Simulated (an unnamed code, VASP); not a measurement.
Ga4As3N: VASP beside the unnamed code

The input INCAR:

```
ALGO = Normal ; EDIFF = 1E-7
ENCUT = 520 ; GGA = PE
ISIF = 2 ; ISMEAR = 0
LASPH = T ; LCHARG = T
LELF = T ; LREAL = F
LVHAR = T ; LWAVE = F
NBANDS = 46 ; NELM = 100
PREC = Accurate ; SIGMA = 0.1
```

The input KPOINTS:

```
k-points
0
Gamma
  4 4 2
```

Contents of POSCAR:

```
Ga4As3N
1.0
    3.8072582500      0.0000000000      0.0000000000
    0.0000000000      3.8072582500      0.0000000000
    0.0000000000      0.0000000000     10.7685525100
Ga As N
4 3 1
Direct
    0.0000000000      0.0000000000      0.2500000000
    0.5000000000      0.5000000000      0.5000000000
    0.0000000000      0.0000000000      0.7500000000
    0.5000000000      0.5000000000      0.0000000000
    0.5000000000      0.5000000000      0.2500000000
    0.0000000000      0.0000000000      0.5000000000
    0.5000000000      0.5000000000      0.7500000000
    0.0000000000      0.0000000000      0.0000000000
```

Input for the unnamed code:

```yaml
crystal:
  lattice:
    - [3.80725825, 0.0, 0.0]
    - [0.0, 3.80725825, 0.0]
    - [0.0, 0.0, 10.76855251]
  atoms:
    - { symbol: Ga, position: [0.0, 0.0, 0.25] }
    - { symbol: Ga, position: [0.5, 0.5, 0.5] }
    - { symbol: Ga, position: [0.0, 0.0, 0.75] }
    - { symbol: Ga, position: [0.5, 0.5, 0.0] }
    - { symbol: As, position: [0.5, 0.5, 0.25] }
    - { symbol: As, position: [0.0, 0.0, 0.5] }
    - { symbol: As, position: [0.5, 0.5, 0.75] }
    - { symbol: "N", position: [0.0, 0.0, 0.0] }
basis:
  ecutwfc: 420
kpoints:
  mp_grid: { grid: [4, 4, 2] }
hamiltonian:
  xc: pbe
scf:
  occupations: { method: gaussian, width: 0.1 }
  lower_state_search: "off"
output:
  forces: true
  stress: true
  eigenvalues: true
```

Alike in both runs: task single point; functional PBE; k mesh 4 × 4 × 2; occupations gaussian, width 0.1 eV; no spin polarisation.

|  | VASP | unnamed code |
| --- | --- | --- |
| version | VASP 6.6.1 | unnamed code |
| potentials or method | VASP PAW PBE potentials, release 64 (Ga_d, As, N) | scalar-relativistic, plane waves, PAW |
| plane-wave cutoff (eV) | 520 | 420 |
| valence electrons in the cell | 72 | 102 |

```tsv
	VASP	unnamed code	unnamed code less VASP
gap on the k mesh at the Fermi level (eV)	none	none	-
pressure (GPa)	-5.4	-5.5	-0.15
traceless stress, the component that is largest in VASP (GPa)	-1.58	-1.58	-0.005
rms of the force components (eV/Å)	0.281	0.279	-0.0014
```

Atom by atom the forces differ by 0.002 eV/Å (rms over components). A gap of «none» marks a metal or a gap that the smearing closes. The functional is the same, so the differences come from potentials, cutoffs and numerics. VASP's potentials hold 72 valence electrons a cell and the unnamed code's 102, so a difference there can come from the potentials and not from the codes.

The k mesh is coarse, so the values compare programs but aren't converged.

Run times:

|  | VASP | unnamed code |
| --- | --- | --- |
| wall time | not given | 5.4 s |
| run on | 1 core | 1 thread |
| processor | Intel Xeon 8259CL | Intel Xeon Platinum 8488C (Sapphire Rapids) |
| launch command | `mpirun -np 1 vasp_std > vasp.out` | `dft run input.yaml --threads 1 --pin off --max-ram 2560MiB --backend cpu --events-out ev --progress --plain --runs-dir out` |

Each run was timed once on a shared host, so it is rough. A time includes anything else that the run computed. The unnamed code was a development build.
